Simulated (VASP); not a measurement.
# CaCd2Sb2 in VASP: single point with r2SCAN

Aim: the single point of CaCd2Sb2 with r2SCAN.

All numbers are computed with VASP 6.6.1; they aren't measurements. Logs are shortened: lines on timing, memory, paths and dates and some standing lists are left out, and cuts for length are marked.

### 1 The cell of the first run

The cell holds a disordered packing, 5 atoms: a = 5.206 Å, b = 4.725 Å, c = 6.259 Å, α = 76.66°, β = 93.54°, γ = 91.56°.

### 2 Single point, r2SCAN

File POSCAR:

```
CaCd2Sb2
1.0
    5.1897190000      0.1833240000     -0.3631310000
   -0.2405560000      4.6568400000      0.7600300000
    0.0330190000      0.4483470000      6.2428680000
Cd Sb Ca
2 2 1
Direct
    0.9738210000      0.4210660000      0.0808960000
    0.8391380000      0.8190560000      0.3609470000
    0.3586990000      0.1227500000      0.4181970000
    0.8987130000      0.0176800000      0.7796520000
    0.4554880000      0.5190790000      0.7679440000
```

File INCAR.step1:

```
SYSTEM = CaCd2Sb2
PREC = Accurate
ENCUT = 520
ISMEAR = 1
SIGMA = 0.0335
LREAL = .FALSE.
LASPH = .TRUE.
NELM = 80
NBANDS = 30
GGA = PE
ALGO = Normal
EDIFF = 1E-4
LWAVE = .TRUE.
LCHARG = .FALSE.
```

File INCAR.step2:

```
SYSTEM = CaCd2Sb2
PREC = Accurate
ENCUT = 520
EDIFF = 1E-6
ISMEAR = 1
SIGMA = 0.0335
LREAL = .FALSE.
LASPH = .TRUE.
NELM = 80
ALGO = Normal
ISIF = 2
LWAVE = .FALSE.
LCHARG = .TRUE.
METAGGA = R2SCAN
LMIXTAU = .TRUE.
LELF = .TRUE.
LVHAR = .TRUE.
NBANDS = 30
ISTART = 1
```

File KPOINTS:

```
Automatic mesh
0
Gamma
  4 4 3
  0 0.5 0
```

Potentials or basis: VASP PAW PBE potentials, release 64 (Cd, Sb, Ca_sv).

Command:

```console
> cat potpaw_PBE.64/Cd/POTCAR potpaw_PBE.64/Sb/POTCAR potpaw_PBE.64/Ca_sv/POTCAR > POTCAR
> cp INCAR.step1 INCAR
> mpirun -np 1 vasp_std > vasp.out
> cp INCAR.step2 INCAR
> mpirun -np 1 vasp_std > vasp.out
```

OUTCAR:

```text
SYSTEM = CaCd2Sb2
   PREC = Accurate
   ENCUT = 520
   EDIFF = 1E-6
   ISMEAR = 1
   LREAL = .FALSE.
   LASPH = .TRUE.
   NELM = 80
   ISIF = 2
   METAGGA = R2SCAN
   ISTART = 1

 ion  position               nearest neighbor table
   1  0.974  0.421  0.081-   3 2.95   2 2.97   4 2.98   4 3.03   2 3.07   5 3.21   5 3.23
   2  0.839  0.819  0.361-   1 2.97   4 2.98   3 3.00   1 3.07   3 3.07   5 3.36   4 3.57
   3  0.359  0.123  0.418-   1 2.95   2 3.00   2 3.07   5 3.20   5 3.20   4 3.34   4 3.47
   4  0.899  0.018  0.780-   2 2.98   1 2.98   1 3.03   5 3.26   5 3.34   3 3.34   3 3.47   2 3.57

   5  0.455  0.519  0.768-   3 3.20   3 3.20   1 3.21   1 3.23   4 3.26   4 3.34   2 3.36

  LATTYP: Found a triclinic cell.
 ALAT       =     4.7245816297
 B/A-ratio  =     1.4676214258
 C/A-ratio  =     2.1956848385
 COS(alpha) =     0.0004767677
 COS(beta)  =     0.6083707196
 COS(gamma) =     0.6609014024

  Lattice vectors:

 A1 = (   0.2405560000,  -4.6568400000,  -0.7600300000)
 A2 = (  -4.9491630000,  -4.8401640000,  -0.3968990000)
 A3 = (   5.3972560000,  -4.9218630000,  -7.3660290000)

Analysis of symmetry for initial positions (statically):
=====================================================================
 Subroutine PRICEL returns:
 Original cell was already a primitive cell.

 Routine SETGRP: Setting up the symmetry group for a
 triclinic supercell.

 Subroutine GETGRP returns: Found  1 space group operations
 (whereof  1 operations were pure point group operations)
 out of a pool of  2 trial point group operations.

The static configuration has the point symmetry C_1 .

Analysis of symmetry for dynamics (positions and initial velocities):
=====================================================================
 Subroutine PRICEL returns:
 Original cell was already a primitive cell.

 Routine SETGRP: Setting up the symmetry group for a
 triclinic supercell.

 Subroutine GETGRP returns: Found  1 space group operations
 (whereof  1 operations were pure point group operations)
 out of a pool of  2 trial point group operations.

The dynamic configuration has the point symmetry C_1 .

 Subroutine INISYM returns: Found  1 space group operations
 (whereof  1 operations are pure point group operations),
 and found     1 'primitive' translations

----------------------------------------------------------------------------------------

                                     Primitive cell

  volume of cell :     149.4822
[... 95 lines left out ...]
   LREAL  =      F    real-space projection
   EDIFFG = 0.1E-04   stopping-criterion for IOM
   NSW    =      0    number of steps for IOM
   IBRION =     -1    ionic relax: 0-MD 1-quasi-New 2-CG
   NFREE  =      0    steps in history (QN), initial steepest desc. (CG)
   ISIF   =      2    stress and relaxation
   ISYM   =      2    0-nonsym 1-usesym 2-fastsym
   POTIM  = 0.5000    time-step for ionic-motion
   TEBEG  =    0.0;   TEEND  =   0.0 temperature during run
   PSTRESS=    0.0 pullay stress
   NELECT =      44.0000    total number of electrons
   NUPDOWN=      -1.0000    fix difference up-down
   EMIN   =  10.00;   EMAX   =-10.00  energy-range for DOS
   EFERMI =   0.00;   METHOD = LEGACY
   ISMEAR =     1;   SIGMA  =   0.03  broadening in eV -4-tet -1-fermi 0-gaus
   EFERMI_NEDOS =   21; number of points for ismear=-14 and -15
   IALGO  =     38    algorithm
   IMIX   =      4    mixing-type and parameters
     AMIX     =   0.40;   BMIX     =  1.00
     AMIX_MAG =   1.60;   BMIX_MAG =  1.00
  volume/ion in A,a.u.               =      29.90       201.75
  Fermi-wavevector in a.u.,A,eV,Ry     =   1.089003  2.057918 16.135536  1.185928
  Thomas-Fermi vector in A             =   2.225197
   LORBIT       =      0    0 simple, 1 ext, 2 COOP (PROOUT), +10 PAW based schemes
   METAGGA = R2SCAN    functional components
   LHFCALC =     F    Hartree Fock is set to
   AEXX    =    0.0000 exact exchange contribution
   IVDW    =     0    specifies the selected vdW correction
   LEPSILON=     F    determine dielectric tensor
   LRPA    =     F    only Hartree local field effects (RPA)
 non-spin polarized calculation
 Methfessel and Paxton  Order N= 1 SIGMA  =   0.03
  energy-cutoff  :      520.00
  volume of cell :      149.48
 maximum number of plane-waves:      4038
 NGX is ok and might be reduce to    40

 number of electron      43.9999999 magnetization

 Free energy of the ion-electron system (eV)
  ---------------------------------------------------
  ext. energy  EPLUGINS =         0.00000000
  ---------------------------------------------------
  free energy    TOTEN  =       -99.58646699 eV

  energy without entropy =      -99.58688463  energy(sigma->0) =      -99.58660621

 E-fermi :   3.9529     XC(G=0):  -9.8008

 val. band max:        3.9318107549   @ k =   0.2500   0.3750   0.0000
 cond. band min:       3.9775819133   @ k =  -0.2500   0.3750   0.0000
 fundamental gap:      0.0457711584
 Fermi energy:         3.9528523961

 k-point     1 :       0.0000    0.1250    0.0000
  band No.  band energies     occupation
      1     -39.6451      2.00000
      2     -19.8107      2.00000
      3     -19.7791      2.00000
      4     -19.7569      2.00000
      5      -7.0682      2.00000
      6      -5.9837      2.00000
[... 781 lines left out ...]
     29       7.8286      0.00000
     30       8.0815      0.00000

------------------------ aborting loop because EDIFF is reached ----------------------------------------

  FORCE on cell =-STRESS in cart. coord.  units (eV):
  Direction    XX          YY          ZZ          XY          YZ          ZX
  --------------------------------------------------------------------------------------
  -------------------------------------------------------------------------------------
  Total        0.1923891     -3.0333763      1.2003850      0.3343187      0.2457284      0.2812751
  in kB        2.0620612    -32.5122817     12.8659454      3.5832892      2.6337618      3.0147584
  external PRESSURE =      -5.8614250 kB  Pullay stress =       0.0000000 kB

 VOLUME and BASIS-vectors are now :
 -----------------------------------------------------------------------------
  energy-cutoff  :      520.00
  volume of cell :      149.48
      direct lattice vectors                 reciprocal lattice vectors
     5.189719000  0.183324000 -0.363131000     0.192205385  0.010214293 -0.001750153
    -0.240556000  4.656840000  0.760030000    -0.008745365  0.216819962 -0.015525207
     0.033019000  0.448347000  6.242868000     0.012244769 -0.025802331  0.161971083

 POSITION                                       TOTAL-FORCE (eV/Angst)
 -----------------------------------------------------------------------------------
      4.95524      2.17563      0.47142         0.026558      0.092114      0.506895
      4.16978      4.12988      2.57113         0.007847     -0.177680     -0.561509
      1.84583      0.82488      2.57379        -0.206379      0.354184     -0.683892
      4.68556      0.59664      4.55435         0.602817     -0.175554      0.812793
      2.26434      2.84508      5.02329        -0.430843     -0.093064     -0.074286
 -----------------------------------------------------------------------------------
    total drift:                               -0.000311      0.001825     -0.000729

  FREE ENERGIE OF THE ION-ELECTRON SYSTEM (eV)
  ---------------------------------------------------
  free  energy   TOTEN  =       -99.5864669931 eV

  energy  without entropy=      -99.5868846314  energy(sigma->0) =      -99.58660621
```

OUTCAR.step1:

```text
SYSTEM = CaCd2Sb2
   PREC = Accurate
   ENCUT = 520
   ISMEAR = 1
   LREAL = .FALSE.
   LASPH = .TRUE.
   NELM = 80
[... 1027 lines left out ...]
      1.84583      0.82488      2.57379        -0.099765      0.352618     -0.535491
      4.68556      0.59664      4.55435         0.527081     -0.074186      0.660709
      2.26434      2.84508      5.02329        -0.412023     -0.090789     -0.052799
 -----------------------------------------------------------------------------------
    total drift:                                0.001972      0.000712     -0.005931

  FREE ENERGIE OF THE ION-ELECTRON SYSTEM (eV)
  ---------------------------------------------------
  free  energy   TOTEN  =       -12.5047452870 eV

  energy  without entropy=      -12.5049128473  energy(sigma->0) =      -12.50480114
```

OSZICAR.step1:

```text
N       E                     dE             d eps       ncg     rms          rms(c)
DAV:   1     0.320693359260E+03    0.32069E+03   -0.19937E+04  1440   0.131E+03
DAV:   2     0.466738056657E+01   -0.31603E+03   -0.30859E+03  1584   0.344E+02
DAV:   3    -0.124390387068E+02   -0.17106E+02   -0.16872E+02  2158   0.770E+01
DAV:   4    -0.131376064338E+02   -0.69857E+00   -0.69414E+00  2222   0.102E+01
DAV:   5    -0.131590039706E+02   -0.21398E-01   -0.21397E-01  1906   0.157E+00    0.568E+00
DAV:   6    -0.125104291536E+02    0.64857E+00   -0.22789E+00  1798   0.104E+01    0.462E+00
DAV:   7    -0.125047936761E+02    0.56355E-02   -0.29073E-01  1784   0.268E+00    0.244E+00
DAV:   8    -0.125047397228E+02    0.53953E-04   -0.31350E-02  1608   0.157E+00    0.405E-01
DAV:   9    -0.125046788960E+02    0.60827E-04   -0.58155E-03  1824   0.656E-01    0.635E-02
DAV:  10    -0.125047452870E+02   -0.66391E-04   -0.78824E-04  1856   0.176E-01
   1 F= -.12504745E+02 E0= -.12504801E+02  d E =0.167560E-03
```

Run time: 5.5 min. Hardware: 1 thread of Intel Xeon 8481C, shared host; peak memory 0.34 GiB.

What came out:

```
Free energy            : -99.5865 eV
Pressure               : -0.6 GPa
Largest force          : 1.027 eV/Å
Band gap on the k mesh : zero (bands 22 and 23 overlap by 0.87 eV)
```

Forces in eV/Å, atoms in the order of the input:
```
Cd   0.027  0.092  0.507
Cd   0.008 -0.178 -0.562
Sb  -0.206  0.354 -0.684
Sb   0.603 -0.176  0.813
Ca  -0.431 -0.093 -0.074
```

Stress tensor (GPa, compression positive):
```
 0.21  0.36  0.30
 0.36 -3.25  0.26
 0.30  0.26  1.29
```

Levels at points of the mesh, in eV from the Fermi level:
```csv
k point,band 20,band 21,band 22,band 23,band 24,band 25
"(0.00, 0.12, 0.00)",-1.81,-1.19,-0.26,0.11,1.33,1.81
```

Caveat: the PAW data sets were made with another functional, which shifts forces and pressure a little; spin-orbit coupling is left out, which moves the levels of the heavy elements.

The gap in the log of VASP goes by the Fermi energy; the results here count the filled bands.